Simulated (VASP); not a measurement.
# TaWC2 in VASP: a series of runs, part 2 of 2

VASP 6.6.1. Earlier steps stand in the parts before.

**5. Single point, LDA**

This run uses another cell than the first one, of 10.92 Å³/atom.

INCAR

```
SYSTEM = TaWC2
PREC     = Accurate       ! precision mode
ENCUT    = 520            ! plane-wave cutoff, eV
EDIFF    = 1E-6           ! SCF threshold, eV
ISMEAR   = -1             ! smearing method
SIGMA    = 0.05           ! smearing width, eV
LREAL    = .FALSE.        ! projectors in reciprocal space
LASPH    = .TRUE.         ! aspherical terms in the spheres
NELM     = 100            ! most SCF steps
ALGO     = Normal         ! electronic algorithm
ISIF     = 2              ! what is computed and relaxed
LWAVE    = .FALSE.        ! write WAVECAR
LCHARG   = .FALSE.        ! write CHGCAR
NBANDS   = 24             ! bands
```

KPOINTS

```
regular mesh
0
G
  10 10 10
  0 0 0
```

POSCAR

```
TaWC2
1.0
    1.5718551461      0.9075109917      5.1016196719
   -1.5718551461      0.9075109917      5.1016196719
    0.0000000000     -1.8150219835      5.1016196719
W Ta C
1 1 2
Direct
    0.0000000000      0.0000000000      0.0000000000
    0.5000000000      0.5000000000      0.5000000000
    0.2509330000      0.2509330000      0.2509330000
    0.7490670000      0.7490670000      0.7490670000
```

Potentials or basis: VASP PAW LDA potentials, release 64 (W_sv, Ta_pv, C).

The run is started by

```bash
$ cat potpaw_LDA.64/W_sv/POTCAR potpaw_LDA.64/Ta_pv/POTCAR potpaw_LDA.64/C/POTCAR > POTCAR
$ mpirun -np 1 vasp_std > vasp.out
```

It took 1.8 min on 1 thread of Intel Xeon 6975P-C (Granite Rapids), shared host; peak memory 0.29 GiB.

It converged, with:

```yaml
Free_energy: -48.0712 eV
Pressure: -14.9 GPa
Largest_force: 0.083 eV/Å
Band_gap_on_the_k_mesh: zero (an odd number of electrons rules out a gap without spin polarisation)
```

Forces on the atoms (eV/Å):
```
W    0.000  0.000  0.000
Ta   0.000  0.000  0.000
C    0.000  0.000  0.083
C    0.000  0.000 -0.083
```

Stress tensor (GPa, compression positive):
```
-14.89   0.00   0.00
  0.00 -14.89   0.00
  0.00   0.00 -14.81
```

Levels at points of the mesh, in eV from the Fermi level:
```csv
k point,band 13,band 14,band 15,band 16,band 17,band 18,band 19,band 20,band 21,band 22
"(0.00, 0.00, 0.00)",-2.17,-2.17,-2.05,-0.76,-0.76,-0.70,-0.24,-0.24,1.90,1.90
"(0.50, 0.00, 0.00)",-5.40,-4.78,-4.40,-1.25,-0.72,1.43,2.12,3.07,3.58,5.04
"(0.50, 0.50, 0.00)",-5.11,-5.00,-2.11,-2.05,1.19,1.61,1.78,2.52,3.40,3.57
"(0.50, 0.50, 0.50)",-4.95,-4.32,-4.32,-0.96,-0.96,0.17,0.17,0.28,0.73,4.86
```

Caveat: the cell stands under tension; spin-orbit coupling is left out, which moves the levels of the heavy elements.

**6. Single point, LDA+U**

This run uses another cell than the first one, of 10.92 Å³/atom.

INCAR

```
SYSTEM = TaWC2
PREC     = Accurate       ! precision mode
ENCUT    = 520            ! plane-wave cutoff, eV
EDIFF    = 1E-7           ! SCF threshold, eV
ISMEAR   = -1             ! smearing method
SIGMA    = 0.05           ! smearing width, eV
LREAL    = .FALSE.        ! projectors in reciprocal space
LASPH    = .TRUE.         ! aspherical terms in the spheres
NELM     = 150            ! most SCF steps
ALGO     = Normal         ! electronic algorithm
ISIF     = 2              ! what is computed and relaxed
LWAVE    = .FALSE.        ! write WAVECAR
LCHARG   = .FALSE.        ! write CHGCAR
LMAXMIX  = 4              ! l up to which the mixer works
LDAU     = .TRUE.         ! DFT+U
LDAUTYPE = 2            
LDAUL    = 2 2 -1         ! shell
LDAUU    = 1 1 0          ! U, eV
LDAUJ    = 0 0 0        
LDAUPRINT= 1            
NBANDS   = 24             ! bands
```

KPOINTS

```
Automatic mesh
0
G
  10 10 10
  0 0 0
```

POSCAR is that of step 5.

Potentials or basis: VASP PAW LDA potentials, release 64 (W_sv, Ta_pv, C).

The run is started by

```bash
$ cat potpaw_LDA.64/W_sv/POTCAR potpaw_LDA.64/Ta_pv/POTCAR potpaw_LDA.64/C/POTCAR > POTCAR
$ mpirun -np 1 vasp_std > vasp.out
```

Wall time 96 s (1 thread of Intel Xeon 6975P-C (Granite Rapids), shared host); peak memory 0.29 GiB.

The run converged. Its results:

```yaml
Free_energy: -46.0255 eV
Pressure: -12.6 GPa
Largest_force: 0.088 eV/Å
Band_gap_on_the_k_mesh: zero (an odd number of electrons rules out a gap without spin polarisation)
```

Forces on the atoms (eV/Å):
```
W    0.000  0.000  0.000
Ta   0.000  0.000  0.000
C    0.000  0.000  0.088
C    0.000  0.000 -0.088
```

Stress tensor (GPa, compression positive):
```
-12.65   0.00   0.00
  0.00 -12.65   0.00
  0.00   0.00 -12.52
```

Levels at points of the mesh, in eV from the Fermi level:
| k point | band 15 | band 16 | band 17 | band 18 | band 19 | band 20 |
| --- | --- | --- | --- | --- | --- | --- |
| (0.00, 0.00, 0.00) | -2.03 | -0.81 | -0.81 | -0.75 | -0.22 | -0.22 |
| (0.50, 0.00, 0.00) | -4.42 | -1.28 | -0.72 | 1.45 | 2.13 | 3.12 |
| (0.50, 0.50, 0.00) | -2.18 | -2.11 | 1.22 | 1.64 | 1.79 | 2.53 |
| (0.50, 0.50, 0.50) | -4.34 | -0.96 | -0.96 | 0.22 | 0.22 | 0.25 |

Eigenvalues of the final occupation matrices:
| site | spin | trace | eigenvalues |
| --- | --- | --- | --- |
| site 1 d | 1 | 1.71 | 0.33 0.33 0.34 0.35 0.35 |
| site 1 d | 2 | 1.71 | 0.33 0.33 0.34 0.35 0.35 |
| site 2 d | 1 | 1.21 | 0.22 0.22 0.22 0.28 0.28 |
| site 2 d | 2 | 1.21 | 0.22 0.22 0.22 0.28 0.28 |

Caveat: the cell stands under tension; spin-orbit coupling is left out, which moves the levels of the heavy elements; U without spin polarisation on a metal has little footing; the U is typed as a test and isn't derived for this compound.

**7. Summary**

| level | potentials or basis | U | cell | gap on the mesh (eV) | pressure (GPa) | largest force (eV/Å) |
| --- | --- | --- | --- | --- | --- | --- |
| PBE | VASP PAW PBE potentials, release 64 (W_sv, Ta_pv, C) | - | a = 5.379 Å, angles 33.8°, 4 atoms, atomic positions A | none | 5.3 | 0.07 |
| PBE | VASP PAW PBE potentials, release 64 (W_sv, Ta_pv, C) | - | a = 5.415 Å, angles 33.8°, 4 atoms, atomic positions A | none | -1.8 | 0.06 |
| PBE | VASP PAW PBE potentials, release 64 (W_sv, Ta_pv, C) | - | a = 5.415 Å, angles 33.8°, 4 atoms, atomic positions B | none | -1.3 | 0.78 |
| LDA | VASP PAW LDA potentials, release 64 (W_sv, Ta_pv, C) | - | a = 5.415 Å, angles 33.8°, 4 atoms, atomic positions A | none | -14.9 | 0.08 |
| LDA+U | VASP PAW LDA potentials, release 64 (W_sv, Ta_pv, C) | Ta d U = 1.0 eV, W d U = 1.0 eV | a = 5.415 Å, angles 33.8°, 4 atoms, atomic positions A | none | -12.6 | 0.09 |

Alike in all rows: task single point; no spin polarisation; k mesh 10 × 10 × 10; cutoff (eV) 520; smearing fermi-dirac 0.05 eV.

Caveats: spin-orbit coupling is left out, which moves the levels of the heavy elements; the cell stands under tension (at least some runs); the cell stands under pressure (at least some runs); U without spin polarisation on a metal has little footing (at least some runs); the U is typed as a test and isn't derived for this compound (at least some runs).

Absolute energies hang on the potentials; compare differences alone.
